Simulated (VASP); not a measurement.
# TiAl (P-6m2) in VASP: further runs

TiAl is run at these levels: LDA; tasks: single point.

Program: VASP 6.6.1. These are calculated values, not measurements. Logs are shortened: lines on timing, memory, paths and dates and some standing lists are left out, and cuts for length are marked.

## (1) The cell of the first run

Symmetry: P-6m2, No. 187, hexagonal system. The conventional cell has a = 2.849 Å, b = 2.849 Å, c = 4.650 Å, α = 90.00°, β = 90.00°, γ = 120.00°. Ti (site symmetry -6m2) has 6 Al at 2.85 Å and 6 Ti at 2.85 Å within 3.8 Å. Within 3.8 Å of Al (site symmetry -6m2) lie 6 Ti at 2.85 Å and 6 Al at 2.85 Å.

## (2) Single point, LDA, collinear spin (16.34 Å³/atom)

The input, INCAR:

```
SYSTEM = TiAl
PREC     = Accurate       ! precision mode
ENCUT    = 520            ! plane-wave cutoff, eV
EDIFF    = 1E-7           ! SCF threshold, eV
ISMEAR   = 0              ! smearing method
SIGMA    = 0.15           ! smearing width, eV
LREAL    = .FALSE.        ! projectors in reciprocal space
LASPH    = .TRUE.         ! aspherical terms in the spheres
NELM     = 150            ! most SCF steps
ALGO     = Normal         ! electronic algorithm
ISIF     = 2              ! what is computed and relaxed
LWAVE    = .FALSE.        ! write WAVECAR
LCHARG   = .FALSE.        ! write CHGCAR
ISPIN    = 2              ! spin polarisation
MAGMOM   = 0.5 0          ! initial moments
LORBIT   = 11             ! projections on sites
NUPDOWN  = 0.5            ! fixed moment
LMAXMIX  = 4              ! l up to which the mixer works
GGA      = CA             ! functional
NBANDS   = 18             ! bands
```

The input, KPOINTS:

```
Automatic mesh
0
G
  21 21 12
  0 0 0
```

The input, POSCAR:

```
TiAl
1.0
    2.8490138039      0.0000000000      0.0000000000
   -1.4245069020      2.4673183299      0.0000000000
    0.0000000000      0.0000000000      4.6504521693
Ti Al
1 1
Direct
    0.0000000000      0.0000000000      0.0000000000
    0.3333333333      0.6666666667      0.5000000000
```

Potentials or basis: VASP PAW LDA potentials, release 64 (Ti_sv, Al).

The run is started by

```console
$ cat potpaw_LDA.64/Ti_sv/POTCAR potpaw_LDA.64/Al/POTCAR > POTCAR
$ mpirun -np 1 vasp_std > vasp.out
```

OUTCAR:

```text
SYSTEM = TiAl
   PREC = Accurate
   ENCUT = 520
   EDIFF = 1E-7
   ISMEAR = 0
   LREAL = .FALSE.
   LASPH = .TRUE.
   NELM = 150
   ISIF = 2
   ISPIN = 2
   LORBIT = 11
   NUPDOWN = 0.5
   GGA = CA

 ion  position               nearest neighbor table
   1  0.000  0.000  0.000-   2 2.85   2 2.85   2 2.85   2 2.85   2 2.85   2 2.85
   2  0.333  0.667  0.500-   1 2.85   1 2.85   1 2.85   1 2.85   1 2.85   1 2.85

  LATTYP: Found a hexagonal cell.
 ALAT       =     2.8490138039
 C/A-ratio  =     1.6323024349

  Lattice vectors:

 A1 = (   2.8490138039,   0.0000000000,   0.0000000000)
 A2 = (  -1.4245069020,   2.4673183299,   0.0000000000)
 A3 = (   0.0000000000,   0.0000000000,   4.6504521693)

Analysis of symmetry for initial positions (statically):
=====================================================================
 Subroutine PRICEL returns:
 Original cell was already a primitive cell.

 Routine SETGRP: Setting up the symmetry group for a
 hexagonal supercell.

 Subroutine GETGRP returns: Found 12 space group operations
 (whereof 12 operations were pure point group operations)
 out of a pool of 24 trial point group operations.

The static configuration has the point symmetry D_3h.

Analysis of symmetry for dynamics (positions and initial velocities):
=====================================================================
 Subroutine PRICEL returns:
 Original cell was already a primitive cell.

 Routine SETGRP: Setting up the symmetry group for a
 hexagonal supercell.

 Subroutine GETGRP returns: Found 12 space group operations
 (whereof 12 operations were pure point group operations)
 out of a pool of 24 trial point group operations.

The dynamic configuration has the point symmetry D_3h.

Analysis of structural, dynamic, and magnetic symmetry:
=====================================================================
 Subroutine PRICEL returns:
 Original cell was already a primitive cell.

 Routine SETGRP: Setting up the symmetry group for a
 hexagonal supercell.

 Subroutine GETGRP returns: Found 12 space group operations
 (whereof 12 operations were pure point group operations)
 out of a pool of 24 trial point group operations.

The overall configuration has the point symmetry D_3h.

 Subroutine INISYM returns: Found 12 space group operations
 (whereof 12 operations are pure point group operations),
 and found     1 'primitive' translations

----------------------------------------------------------------------------------------

                                     Primitive cell

  volume of cell :      32.6900

  direct lattice vectors                    reciprocal lattice vectors
     2.849013804  0.000000000  0.000000000     0.350998650  0.202649165  0.000000000
    -1.424506902  2.467318330  0.000000000     0.000000000  0.405298331  0.000000000
     0.000000000  0.000000000  4.650452169     0.000000000  0.000000000  0.215032853

  length of vectors
     2.849013804  2.849013804  4.650452169     0.405298331  0.405298331  0.215032853

  position of ions in fractional coordinates (direct lattice)
     0.000000000  0.000000000  0.000000000
     0.333333333  0.666666667  0.500000000

  ion indices of the primitive-cell ions
   primitive index   ion index
                 1           1
                 2           2

----------------------------------------------------------------------------------------

 KPOINTS: Automatic mesh

Automatic generation of k-mesh.
 Grid dimensions read from file:
 generate k-points for:   21   21   12

 Generating k-lattice:

  Cartesian coordinates                     Fractional coordinates (reciprocal lattice)
     0.016714221  0.009649960  0.000000000     0.047619048  0.000000000  0.000000000
     0.000000000  0.019299921  0.000000000     0.000000000  0.047619048  0.000000000
     0.000000000  0.000000000  0.017919404     0.000000000  0.000000000  0.083333333

  Length of vectors
     0.019299921  0.019299921  0.017919404

  Shift w.r.t. Gamma in fractional coordinates (k-lattice)
     0.000000000  0.000000000  0.000000000

 Subroutine IBZKPT returns following result:
 ===========================================

 Found    336 irreducible k-points:

 Following reciprocal coordinates:
            Coordinates               Weight
  0.000000  0.000000  0.000000      1.000000
  0.047619  0.000000  0.000000      6.000000
  0.095238 -0.000000  0.000000      6.000000
  0.142857  0.000000  0.000000      6.000000
  0.190476 -0.000000  0.000000      6.000000
  0.238095  0.000000  0.000000      6.000000
[... 16 lines left out ...]
  0.142857  0.095238  0.000000     12.000000
  0.190476  0.095238  0.000000     12.000000
 [... further k-points ...]
   k-points           NKPTS =    336   k-points in BZ     NKDIM =    336   number of bands    NBANDS=     18
   number of dos      NEDOS =    301   number of ions     NIONS =      2
   total plane-waves  NPLWV =  20736
   dimension x,y,z NGX =    24 NGY =   24 NGZ =   36
   dimension x,y,z NGXF=    48 NGYF=   48 NGZF=   72
   ions per type =               1   1
   NGX,Y,Z   is equivalent  to a cutoff of  14.00, 14.00, 12.87 a.u.
   NGXF,Y,Z  is equivalent  to a cutoff of  28.01, 28.01, 25.74 a.u.
 SYSTEM =  TiAl
   PREC   = accura    normal or accurate (medium, high low for compatibility)
   ISTART =      0    job   : 0-new  1-cont  2-samecut
   ICHARG =      2    charge: 1-file 2-atom 10-const
   ISPIN  =      2    spin polarized calculation?
   LNONCOLLINEAR =      F non collinear calculations
   LSORBIT =      F    spin-orbit coupling
   LASPH  =      T    aspherical Exc in radial PAW
   ENCUT  =  520.0 eV  38.22 Ry    6.18 a.u.   5.30  5.30  8.65*2*pi/ulx,y,z
   NELM   =    150;   NELMIN=  2; NELMDL= -5     # of ELM steps
   EDIFF  = 0.1E-06   stopping-criterion for ELM
   LREAL  =      F    real-space projection
   EDIFFG = 0.1E-05   stopping-criterion for IOM
   NSW    =      0    number of steps for IOM
   IBRION =     -1    ionic relax: 0-MD 1-quasi-New 2-CG
   NFREE  =      0    steps in history (QN), initial steepest desc. (CG)
   ISIF   =      2    stress and relaxation
   ISYM   =      2    0-nonsym 1-usesym 2-fastsym
   POTIM  = 0.5000    time-step for ionic-motion
   TEBEG  =    0.0;   TEEND  =   0.0 temperature during run
   PSTRESS=    0.0 pullay stress
   NELECT =      15.0000    total number of electrons
   NUPDOWN=       0.5000    fix difference up-down
   EMIN   =  10.00;   EMAX   =-10.00  energy-range for DOS
   EFERMI =   0.00;   METHOD = LEGACY
   ISMEAR =     0;   SIGMA  =   0.15  broadening in eV -4-tet -1-fermi 0-gaus
   EFERMI_NEDOS =   21; number of points for ismear=-14 and -15
   IALGO  =     38    algorithm
   IMIX   =      4    mixing-type and parameters
     AMIX     =   0.40;   BMIX     =  1.00
     AMIX_MAG =   1.60;   BMIX_MAG =  1.00
  volume/ion in A,a.u.               =      16.34       110.30
  Fermi-wavevector in a.u.,A,eV,Ry     =   1.262700  2.386158 21.693292  1.594412
  Thomas-Fermi vector in A             =   2.396095
   LORBIT       =     11    0 simple, 1 ext, 2 COOP (PROOUT), +10 PAW based schemes
   GGA     = CA    functional components
   LHFCALC =     F    Hartree Fock is set to
   AEXX    =    0.0000 exact exchange contribution
   IVDW    =     0    specifies the selected vdW correction
   LEPSILON=     F    determine dielectric tensor
   LRPA    =     F    only Hartree local field effects (RPA)
 spin polarized calculation
 Gauss-broadening in eV      SIGMA  =   0.15
  energy-cutoff  :      520.00
  volume of cell :       32.69
 maximum number of plane-waves:       893
 NGX is ok and might be reduce to    24

 number of electron      15.0000003 magnetization       0.5000000

 Free energy of the ion-electron system (eV)
  ---------------------------------------------------
  ext. energy  EPLUGINS =         0.00000000
  ---------------------------------------------------
  free energy    TOTEN  =       -13.22746887 eV

  energy without entropy =      -13.20360557  energy(sigma->0) =      -13.21553722

 E-fermi :   7.7886     XC(G=0): -11.2312

 val. band max:        7.9599568200   @ k =   0.2857   0.0476   0.5000
 cond. band min:       7.7893035028   @ k =   0.2381   0.0000   0.3333
 fundamental gap:     -0.1706533172
 Fermi energy:         7.9602490354

 spin component 1

 k-point     1 :       0.0000    0.0000    0.0000
  band No.  band energies     occupation
      1     -48.0639      1.00000
      2     -24.7635      1.00000
      3     -24.3284      1.00000
      4     -24.3284      1.00000
      5      -1.2043      1.00000
      6       5.3896      1.00000
[... 10 lines left out ...]
     17      21.9289      0.00000
     18      25.0598      0.00000
[... 463 lines left out ...]
 k-point    24 :       0.1905    0.0952    0.0000
  band No.  band energies     occupation
      1     -48.0090      1.00000
      2     -24.7106      1.00000
      3     -24.6419      1.00000
      4     -24.4160      1.00000
      5       0.3546      1.00000
      6       6.1014      1.00000
[... 10 lines left out ...]
     17      23.0909      0.00000
     18      24.1870      0.00000

 [... further k-points ...]

 spin component 2

 k-point     1 :       0.0000    0.0000    0.0000
  band No.  band energies     occupation
      1     -47.8240      1.00000
      2     -24.5473      1.00000
      3     -24.0781      1.00000
      4     -24.0781      1.00000
      5      -1.0820      1.00000
      6       5.6776      1.00000
[... 10 lines left out ...]
     17      22.1795      0.00000
     18      25.1880      0.00000
[... 463 lines left out ...]
 k-point    24 :       0.1905    0.0952    0.0000
  band No.  band energies     occupation
      1     -47.7695      1.00000
      2     -24.4944      1.00000
      3     -24.3900      1.00000
      4     -24.1652      1.00000
      5       0.4747      1.00000
      6       6.2672      1.00000
[... 10 lines left out ...]
     17      23.2354      0.00000
     18      24.3860      0.00000

 [... further k-points ...]
[... 5 lines left out ...]
  --------------------------------------------------------------------------------------
  -------------------------------------------------------------------------------------
  Total       -0.6779182     -0.6779182     -1.0895959      0.0000000     -0.0000000      0.0000000
  in kB      -33.2256084    -33.2256084    -53.4024404      0.0000000     -0.0000000      0.0000000
  external PRESSURE =     -39.9512191 kB  Pullay stress =       0.0000000 kB

 VOLUME and BASIS-vectors are now :
 -----------------------------------------------------------------------------
  energy-cutoff  :      520.00
  volume of cell :       32.69
      direct lattice vectors                 reciprocal lattice vectors
     2.849013804  0.000000000  0.000000000     0.350998650  0.202649165  0.000000000
    -1.424506902  2.467318330  0.000000000     0.000000000  0.405298331  0.000000000
     0.000000000  0.000000000  4.650452169     0.000000000  0.000000000  0.215032853

 POSITION                                       TOTAL-FORCE (eV/Angst)
 -----------------------------------------------------------------------------------
      0.00000      0.00000      0.00000        -0.000000     -0.000000      0.000000
     -0.00000      1.64488      2.32523         0.000000      0.000000      0.000000
 -----------------------------------------------------------------------------------
    total drift:                                0.000000     -0.000000      0.000000

  FREE ENERGIE OF THE ION-ELECTRON SYSTEM (eV)
  ---------------------------------------------------
  free  energy   TOTEN  =       -13.2274688716 eV

  energy  without entropy=      -13.2036055671  energy(sigma->0) =      -13.21553722

 total charge

# of ion       s       p       d       tot
------------------------------------------
    1        2.224   6.133   1.949  10.305
    2        0.438   0.387   0.000   0.825
--------------------------------------------------
tot          2.662   6.520   1.949  11.130

 magnetization (x)

# of ion       s       p       d       tot
------------------------------------------
    1        0.004   0.029   0.261   0.294
    2        0.002   0.012   0.000   0.014
--------------------------------------------------
tot          0.006   0.041   0.261   0.308
```

It took 6.1 min on 1 thread of Intel Xeon Platinum 8375C at 2.90GHz (Ice Lake), shared host; peak memory 0.38 GiB.

Results:

- Free energy: -13.2275 eV
- Pressure: -4.0 GPa
- Net moment: 0.50 μB per cell
- Site moments: Ti +0.29; Al +0.01 μB
- Valence electrons inside the program's atomic spheres: Ti 10.30; Al 0.82

Stress tensor (GPa, compression positive):
```
-3.32  0.00  0.00
 0.00 -3.32  0.00
 0.00  0.00 -5.34
```

Caveat: the cell stands under tension; the total moment is fixed, so each spin has its own Fermi level and the state may be an excited one.

## (3) Single point, LDA, collinear spin (16.34 Å³/atom)

The input, INCAR:

```
ALGO     = Normal         # electronic algorithm
EDIFF    = 1E-6           # SCF threshold, eV
ENCUT    = 520            # plane-wave cutoff, eV
ISIF     = 2              # what is computed and relaxed
ISMEAR   = 0              # smearing method
ISPIN    = 2              # spin polarisation
LASPH    = T              # aspherical terms in the spheres
LCHARG   = F              # write CHGCAR
LMAXMIX  = 4              # l up to which the mixer works
LORBIT   = 11             # projections on sites
LREAL    = F              # projectors in reciprocal space
LWAVE    = F              # write WAVECAR
MAGMOM   = 0.125 0        # initial moments
NBANDS   = 18             # bands
NELM     = 150            # most SCF steps
NUPDOWN  = 0.125          # fixed moment
PREC     = Accurate       # precision mode
SIGMA    = 0.15           # smearing width, eV
```

The input, KPOINTS:

```
k-points
0
Gamma
  21 21 12
```

POSCAR is that of step 2.

Potentials or basis: VASP PAW LDA potentials, release 64 (Ti_sv, Al).

The run is started by

```console
$ cat potpaw_LDA.64/Ti_sv/POTCAR potpaw_LDA.64/Al/POTCAR > POTCAR
$ mpirun -np 1 vasp_std > vasp.out
```

It took 5 min on 1 thread of Intel Xeon Platinum 8375C at 2.90GHz (Ice Lake), shared host; peak memory 0.38 GiB.

It converged, with:

```yaml
Free_energy: -13.2453 eV
Pressure: -4.2 GPa
Net_moment: 0.12 μB per cell
Site_moments: Ti +0.07; Al +0.00 μB
Valence_electrons_inside_the_program's_atomic_spheres: Ti 10.30; Al 0.82
```

Stress tensor (GPa, compression positive):
```
-3.87  0.00  0.00
 0.00 -3.87  0.00
 0.00  0.00 -4.78
```

Caveat: the cell stands under tension; the total moment is fixed, so each spin has its own Fermi level and the state may be an excited one.

## (4) Single point, LDA, collinear spin (15.09 Å³/atom)

This run uses another cell than the first one, of 15.09 Å³/atom.

The input, INCAR:

```
ALGO = Fast
EDIFF = 1E-6
ENCUT = 520
ISIF = 2
ISMEAR = 0
ISPIN = 2
LASPH = T
LCHARG = T
LELF = T
LMAXMIX = 4
LORBIT = 11
LREAL = F
LVHAR = T
LWAVE = F
MAGMOM = 0.5 0
NBANDS = 18
NELM = 150
NUPDOWN = 0.5
PREC = Accurate
SIGMA = 0.15
```

KPOINTS is that of step 3.

The input, POSCAR:

```
TiAl
1.0
    2.7740235071      0.0000000000      0.0000000000
   -1.3870117535      2.4023748278      0.0000000000
    0.0000000000      0.0000000000      4.5280453252
Ti Al
1 1
Direct
    0.0000000000      0.0000000000      0.0000000000
    0.3333333333      0.6666666667      0.5000000000
```

The run is started by

```console
$ cat potpaw_LDA.64/Ti_sv/POTCAR potpaw_LDA.64/Al/POTCAR > POTCAR
$ mpirun -np 1 vasp_std > vasp.out
```

Run time: 6.3 min. Hardware: 1 thread of Intel Xeon Platinum 8488C (Sapphire Rapids), shared host; peak memory 0.36 GiB.

Results (log left out):

| Quantity | Value |
| --- | --- |
| Free energy | -13.2196 eV |
| Pressure | 5.5 GPa |
| Net moment | 0.50 μB per cell |
| Site moments | Ti +0.29; Al +0.02 μB |
| Valence electrons inside the program's atomic spheres | Ti 10.41; Al 0.86 |

Stress tensor (GPa, compression positive):
```
5.69 0.00 0.00
0.00 5.69 0.00
0.00 0.00 5.17
```

Caveat: the cell stands under pressure; the total moment is fixed, so each spin has its own Fermi level and the state may be an excited one.

(Continued in part 2 of 2.)
